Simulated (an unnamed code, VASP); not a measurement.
**Ru in VASP and in the unnamed code**

The input INCAR:

```
SYSTEM = Ru
  ALGO = Fast
  EDIFF = 1E-6
  ENCUT = 520
  GGA = PS
  ISIF = 2
  ISMEAR = 0
  LASPH = .TRUE.
  LCHARG = .TRUE.
  LELF = .TRUE.
  LREAL = .FALSE.
  LVHAR = .TRUE.
  LWAVE = .FALSE.
  NBANDS = 21
  NELM = 100
  PREC = Accurate
  SIGMA = 0.15
```

File KPOINTS:

```
k-points
0
G
  18 18 10
  0 0 0
```

File POSCAR:

```
Ru
1.0
    2.7972721434      0.0000000000      0.0000000000
   -1.3986360717      2.4225087375      0.0000000000
    0.0000000000      0.0000000000      4.2523798378
Ru
2
Direct
    0.3633848245      0.7267696491      0.2500000000
    0.6366151755      0.2732303509      0.7500000000
```

Input for the unnamed code:

```yaml
crystal:
  lattice:
    - [2.7972721434, 0.0, 0.0]
    - [-1.3986360717, 2.4225087375, 0.0]
    - [0.0, 0.0, 4.2523798378]
  atoms:
    - { symbol: Ru, position: [0.3633848245, 0.7267696491, 0.25] }
    - { symbol: Ru, position: [0.6366151755, 0.2732303509, 0.75] }
basis:
  ecutwfc: 420
kpoints:
  mp_grid: { grid: [18, 18, 10] }
hamiltonian:
  xc: pbesol
  pseudopotentials: { kind: paw, paw: { folder: soft_1 } }
scf:
  occupations: { method: gaussian, width: 0.15 }
output:
  forces: true
  stress: true
  eigenvalues: true
```

Change from the starting cell: mode 5 frozen in at +0.140 Å, equal normal strain along x and y +0.0400.

Alike in both runs: task single point; functional PBEsol; k mesh 18 × 18 × 10; occupations gaussian, width 0.15 eV; no spin polarisation.

|  | VASP | unnamed code |
| --- | --- | --- |
| version | VASP 6.6.1 | unnamed code |
| potentials or method | VASP PAW PBE potentials, release 64 (Ru_pv) | scalar-relativistic, plane waves, PAW |
| plane-wave cutoff (eV) | 520 | 420 |
| valence electrons in the cell | 28 | 32 |

```csv
,VASP,unnamed code,unnamed code less VASP
gap on the k mesh at the Fermi level (eV),none,none,-
pressure (GPa),-17.7,-17.6,+0.09
"traceless stress, the component that is largest in VASP (GPa)",11.83,11.79,-0.038
rms of the force components (eV/Å),0.899,0.898,-0.0015
```

VASP's potentials were made for PBE, not for PBEsol, and the unnamed code warns of the same on its side. Atom by atom the forces differ by 0.002 eV/Å (rms over components). A gap of «none» marks a metal or a gap that the smearing closes. The functional is the same, so the differences come from potentials, cutoffs and numerics. VASP's potentials hold 28 valence electrons a cell and the unnamed code's 32, so a difference there can come from the potentials and not from the codes.

Cost of the runs:

|  | VASP | unnamed code |
| --- | --- | --- |
| wall time | not given | 8.5 s |
| run on | 1 core | 1 thread |
| processor | Intel Xeon 6975P-C (Granite Rapids) | Intel Xeon 6975P-C (Granite Rapids) |
| launch command | `mpirun -np 1 vasp_std > vasp.out` | `dft run input.yaml --threads 1 --pin off --max-ram 2048MiB --backend cpu --events-out ev --progress --plain --runs-dir out` |

Each time is that of a single run on a shared host, so it is rough. A time includes anything else that the run computed. The unnamed code was a development build.
